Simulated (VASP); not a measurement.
# PtSO in VASP: a series of runs

The runs below take PtSO through single point, with LDA, PBEsol.

All numbers are computed with VASP 6.6.1; they aren't measurements. Logs are shortened: lines on timing, memory, paths and dates and some standing lists are left out, and cuts for length are marked.

## 1. The cell of the first run

The cell holds a slab with vacuum, 3 atoms: a = 3.306 Å, b = 3.306 Å, c = 29.503 Å, α = 90.00°, β = 90.00°, γ = 120.00°.

## 2. Single point, LDA

Contents of INCAR:

```
SYSTEM = PtSO
PREC = Accurate ; ENCUT = 520
EDIFF = 1E-7 ; ISMEAR = -1
SIGMA = 0.02 ; LREAL = .False.
LASPH = .True. ; NELM = 100
ALGO = Normal ; ISIF = 2
LWAVE = .False. ; LCHARG = .True.
LDIPOL = .True. ; IDIPOL = 3
DIPOL = 0.5 0.5 0.305 ; GGA = CA
LELF = .True. ; LVHAR = .True.
LVACPOTAV = .True. ; NBANDS = 18
```

Contents of KPOINTS:

```
Automatic mesh
0
Gamma
  12 12 1
  0 0 0
```

Contents of POSCAR:

```
PtSO
1.0
    3.3056671747      0.0000000000      0.0000000000
   -1.6528335873      2.8627917497      0.0000000000
    0.0000000000      0.0000000000     29.5033824832
Pt O S
1 1 1
Direct
    0.3333333333      0.6666666667      0.3045376116
    0.6666666667      0.3333333333      0.3453464334
    0.6666666667      0.3333333333      0.2652652609
```

Potentials or basis: VASP PAW LDA potentials, release 64 (Pt, O, S).

Started as:

```console
> cat potpaw_LDA.64/Pt/POTCAR potpaw_LDA.64/O/POTCAR potpaw_LDA.64/S/POTCAR > POTCAR
> mpirun -np 1 vasp_std > vasp.out
```

OUTCAR:

```text
SYSTEM = PtSO
   PREC = Accurate
   ENCUT = 520
   EDIFF = 1E-7
   ISMEAR = -1
   LREAL = .False.
   LASPH = .True.
   NELM = 100
   ISIF = 2
   GGA = CA

 ion  position               nearest neighbor table
   1  0.333  0.667  0.305-   3 2.23   3 2.23   3 2.23   2 2.26   2 2.26   2 2.26
   2  0.667  0.333  0.345-   1 2.26   1 2.26   1 2.26   3 2.36
   3  0.667  0.333  0.265-   1 2.23   1 2.23   1 2.23   2 2.36

  LATTYP: Found a hexagonal cell.
 ALAT       =     3.3056671747
 C/A-ratio  =     8.9250916453

  Lattice vectors:

 A1 = (   3.3056671747,   0.0000000000,   0.0000000000)
 A2 = (  -1.6528335873,   2.8627917497,   0.0000000000)
 A3 = (   0.0000000000,   0.0000000000,  29.5033824832)

Analysis of symmetry for initial positions (statically):
=====================================================================
 Subroutine PRICEL returns:
 Original cell was already a primitive cell.

 Routine SETGRP: Setting up the symmetry group for a
 hexagonal supercell.

 Subroutine GETGRP returns: Found  6 space group operations
 (whereof  6 operations were pure point group operations)
 out of a pool of 24 trial point group operations.

The static configuration has the point symmetry C_3v.

Analysis of symmetry for dynamics (positions and initial velocities):
=====================================================================
 Subroutine PRICEL returns:
 Original cell was already a primitive cell.

 Routine SETGRP: Setting up the symmetry group for a
 hexagonal supercell.

 Subroutine GETGRP returns: Found  6 space group operations
 (whereof  6 operations were pure point group operations)
 out of a pool of 24 trial point group operations.

The dynamic configuration has the point symmetry C_3v.

 Subroutine INISYM returns: Found  6 space group operations
 (whereof  6 operations are pure point group operations),
 and found     1 'primitive' translations

----------------------------------------------------------------------------------------

                                     Primitive cell

  volume of cell :     279.2034

  direct lattice vectors                    reciprocal lattice vectors
     3.305667175  0.000000000  0.000000000     0.302510793  0.174654688  0.000000000
    -1.652833587  2.862791750  0.000000000     0.000000000  0.349309376  0.000000000
     0.000000000  0.000000000 29.503382483     0.000000000  0.000000000  0.033894419

  length of vectors
     3.305667175  3.305667175 29.503382483     0.349309376  0.349309376  0.033894419

  position of ions in fractional coordinates (direct lattice)
     0.333333333  0.666666667  0.304537612
     0.666666667  0.333333333  0.345346433
     0.666666667  0.333333333  0.265265261

  ion indices of the primitive-cell ions
   primitive index   ion index
                 1           1
                 2           2
                 3           3

----------------------------------------------------------------------------------------

 KPOINTS: Automatic mesh

Automatic generation of k-mesh.
 Grid dimensions read from file:
 generate k-points for:   12   12    1

 Generating k-lattice:

  Cartesian coordinates                     Fractional coordinates (reciprocal lattice)
     0.025209233  0.014554557  0.000000000     0.083333333  0.000000000  0.000000000
     0.000000000  0.029109115  0.000000000     0.000000000  0.083333333  0.000000000
     0.000000000  0.000000000  0.033894419     0.000000000  0.000000000  1.000000000

  Length of vectors
     0.029109115  0.029109115  0.033894419

  Shift w.r.t. Gamma in fractional coordinates (k-lattice)
     0.000000000  0.000000000  0.000000000

 Subroutine IBZKPT returns following result:
 ===========================================

 Found     19 irreducible k-points:

 Following reciprocal coordinates:
            Coordinates               Weight
  0.000000  0.000000  0.000000      1.000000
  0.083333  0.000000  0.000000      6.000000
  0.166667  0.000000  0.000000      6.000000
  0.250000  0.000000  0.000000      6.000000
  0.333333  0.000000  0.000000      6.000000
  0.416667  0.000000  0.000000      6.000000
[... 11 lines left out ...]
  0.333333  0.250000  0.000000     12.000000
  0.333333  0.333333  0.000000      2.000000
   k-points           NKPTS =     19   k-points in BZ     NKDIM =     19   number of bands    NBANDS=     18
   number of dos      NEDOS =    301   number of ions     NIONS =      3
   total plane-waves  NPLWV = 175616
   dimension x,y,z NGX =    28 NGY =   28 NGZ =  224
   dimension x,y,z NGXF=    56 NGYF=   56 NGZF=  448
   ions per type =               1   1   1
   NGX,Y,Z   is equivalent  to a cutoff of  14.08, 14.08, 12.62 a.u.
   NGXF,Y,Z  is equivalent  to a cutoff of  28.16, 28.16, 25.24 a.u.
 SYSTEM =  PtSO
   PREC   = accura    normal or accurate (medium, high low for compatibility)
   ISTART =      0    job   : 0-new  1-cont  2-samecut
   ICHARG =      2    charge: 1-file 2-atom 10-const
   ISPIN  =      1    spin polarized calculation?
   LNONCOLLINEAR =      F non collinear calculations
   LSORBIT =      F    spin-orbit coupling
   LASPH  =      T    aspherical Exc in radial PAW
   ENCUT  =  520.0 eV  38.22 Ry    6.18 a.u.   6.15  6.15 54.86*2*pi/ulx,y,z
   NELM   =    100;   NELMIN=  2; NELMDL= -5     # of ELM steps
   EDIFF  = 0.1E-06   stopping-criterion for ELM
   LREAL  =      F    real-space projection
   EDIFFG = 0.1E-05   stopping-criterion for IOM
   NSW    =      0    number of steps for IOM
   IBRION =     -1    ionic relax: 0-MD 1-quasi-New 2-CG
   NFREE  =      0    steps in history (QN), initial steepest desc. (CG)
   ISIF   =      2    stress and relaxation
   ISYM   =      2    0-nonsym 1-usesym 2-fastsym
   POTIM  = 0.5000    time-step for ionic-motion
   TEBEG  =    0.0;   TEEND  =   0.0 temperature during run
   PSTRESS=    0.0 pullay stress
   NELECT =      22.0000    total number of electrons
   NUPDOWN=      -1.0000    fix difference up-down
   EMIN   =  10.00;   EMAX   =-10.00  energy-range for DOS
   EFERMI =   0.00;   METHOD = LEGACY
   ISMEAR =    -1;   SIGMA  =   0.02  broadening in eV -4-tet -1-fermi 0-gaus
   EFERMI_NEDOS =   21; number of points for ismear=-14 and -15
   IALGO  =     38    algorithm
   IMIX   =      4    mixing-type and parameters
     AMIX     =   0.40;   BMIX     =  1.00
     AMIX_MAG =   1.60;   BMIX_MAG =  1.00
  volume/ion in A,a.u.               =      93.07       628.05
  Fermi-wavevector in a.u.,A,eV,Ry     =   0.701847  1.326298  6.702074  0.492589
  Thomas-Fermi vector in A             =   1.786385
   LORBIT       =      0    0 simple, 1 ext, 2 COOP (PROOUT), +10 PAW based schemes
   GGA     = CA    functional components
   LHFCALC =     F    Hartree Fock is set to
   AEXX    =    0.0000 exact exchange contribution
   IVDW    =     0    specifies the selected vdW correction
   LEPSILON=     F    determine dielectric tensor
   LRPA    =     F    only Hartree local field effects (RPA)
 non-spin polarized calculation
  energy-cutoff  :      520.00
  volume of cell :      279.20
 maximum number of plane-waves:      7566
 NGX is ok and might be reduce to    28
   NGX = 13   NGY = 13   NGZ =109

 dipolmoment           0.000000      0.000000     -0.000002 electrons x Angstroem

 number of electron      21.9999999 magnetization

 dipolmoment           0.000000      0.000000      0.172186 electrons x Angstroem

 Free energy of the ion-electron system (eV)
  ---------------------------------------------------
  ext. energy  EPLUGINS =         0.00000000
  ---------------------------------------------------
  free energy    TOTEN  =       -16.72764869 eV

  energy without entropy =      -16.72764816  energy(sigma->0) =      -16.72764842

 E-fermi :  -4.1727     XC(G=0):  -2.1959

 val. band max:       -4.4070636389   @ k =   0.0833   0.0833   0.0000
 cond. band min:      -3.9385168385   @ k =   0.1667   0.1667   0.0000
 fundamental gap:      0.4685468004
 Fermi energy:        -4.1726781985

 k-point     1 :       0.0000    0.0000    0.0000
  band No.  band energies     occupation
      1     -22.0967      2.00000
      2     -19.2414      2.00000
      3     -11.4758      2.00000
      4     -10.9757      2.00000
      5     -10.9757      2.00000
      6      -9.1251      2.00000
[... 10 lines left out ...]
     17       1.5515      0.00000
     18       2.2803      0.00000

 k-point     2 :       0.0833    0.0000    0.0000
  band No.  band energies     occupation
      1     -22.0484      2.00000
      2     -19.2135      2.00000
      3     -11.4204      2.00000
      4     -11.0468      2.00000
      5     -10.9115      2.00000
      6      -9.1704      2.00000
[... 10 lines left out ...]
     17       1.6735      0.00000
     18       2.5906      0.00000

 k-point     3 :       0.1667    0.0000    0.0000
  band No.  band energies     occupation
      1     -21.9179      2.00000
      2     -19.1296      2.00000
      3     -11.5034      2.00000
      4     -10.9658      2.00000
      5     -10.7535      2.00000
      6      -9.2456      2.00000
[... 10 lines left out ...]
     17       2.0298      0.00000
     18       3.1624      0.00000

 k-point     4 :       0.2500    0.0000    0.0000
  band No.  band energies     occupation
      1     -21.7451      2.00000
      2     -18.9938      2.00000
      3     -11.7984      2.00000
      4     -10.6128      2.00000
      5     -10.5980      2.00000
      6      -9.2307      2.00000
[... 270 lines left out ...]
      4     -11.0640      2.00000
      5      -9.8909      2.00000
      6      -8.9244      2.00000
[... 10 lines left out ...]
     17       4.0359      0.00000
     18       4.4034      0.00000

 k-point    18 :       0.3333    0.2500    0.0000
  band No.  band energies     occupation
      1     -21.3752      2.00000
      2     -18.5456      2.00000
      3     -11.9477      2.00000
      4     -11.0882      2.00000
      5      -9.8361      2.00000
      6      -8.8367      2.00000
[... 10 lines left out ...]
     17       4.7352      0.00000
     18       5.3480      0.00000

 k-point    19 :       0.3333    0.3333    0.0000
  band No.  band energies     occupation
      1     -21.3565      2.00000
      2     -18.5143      2.00000
      3     -11.9180      2.00000
      4     -11.0788      2.00000
      5      -9.6593      2.00000
      6      -9.1658      2.00000
[... 10 lines left out ...]
     17       5.4053      0.00000
     18       5.6973      0.00000

------------------------ aborting loop because EDIFF is reached ----------------------------------------

  FORCE on cell =-STRESS in cart. coord.  units (eV):
  Direction    XX          YY          ZZ          XY          YZ          ZX
  --------------------------------------------------------------------------------------
  -------------------------------------------------------------------------------------
  Total        0.1017682      0.1017682      0.0240424      0.0000000      0.0000000      0.0000000
  in kB        0.5839855      0.5839855      0.1379646      0.0000000      0.0000000      0.0000000
  external PRESSURE =       0.4353118 kB  Pullay stress =       0.0000000 kB

 VOLUME and BASIS-vectors are now :
 -----------------------------------------------------------------------------
  energy-cutoff  :      520.00
  volume of cell :      279.20
      direct lattice vectors                 reciprocal lattice vectors
     3.305667175  0.000000000  0.000000000     0.302510793  0.174654688  0.000000000
    -1.652833587  2.862791750  0.000000000     0.000000000  0.349309376  0.000000000
     0.000000000  0.000000000 29.503382483     0.000000000  0.000000000  0.033894419

 POSITION                                       TOTAL-FORCE (eV/Angst)
 -----------------------------------------------------------------------------------
     -0.00000      1.90853      8.98489         0.000000      0.000000     -0.005024
      1.65283      0.95426     10.18889         0.000000      0.000000      0.025711
      1.65283      0.95426      7.82622        -0.000000     -0.000000     -0.020687
 -----------------------------------------------------------------------------------
    total drift:                               -0.000000      0.000000     -0.000169

  FREE ENERGIE OF THE ION-ELECTRON SYSTEM (eV)
  ---------------------------------------------------
  free  energy   TOTEN  =       -16.7276486851 eV

  energy  without entropy=      -16.7276481620  energy(sigma->0) =      -16.72764842

 vacuum level on the upper side and lower side of the slab         3.657         0.365
```

It took 5.2 min on 1 thread of Intel Xeon Platinum 8259CL at 2.50GHz (Skylake/Cascade Lake), shared host; peak memory 0.4 GiB.

Results:

* Free energy: -16.7276 eV
* Largest force: 0.026 eV/Å
* Band gap on the k mesh: 0.47 eV (least direct gap 0.71 eV)

Forces in eV/Å, atoms in the order of the input:
```
Pt   0.000  0.000 -0.005
O    0.000  0.000  0.026
S    0.000  0.000 -0.021
```

Levels at points of the mesh, in eV from the valence-band top:
```tsv
k point	band 7	band 8	band 9	band 10	band 11	band 12	band 13	band 14	band 15	band 16
(0.00, 0.00, 0.00)	-4.72	-1.74	-0.94	-0.07	-0.07	1.58	1.58	2.78	4.49	5.13
(0.50, 0.00, 0.00)	-3.90	-2.94	-2.05	-1.84	-1.43	1.08	1.85	4.72	6.78	8.63
```

Caveat: spin-orbit coupling is left out, which moves the levels of the heavy elements.

(Continued in part 2 of 2.)
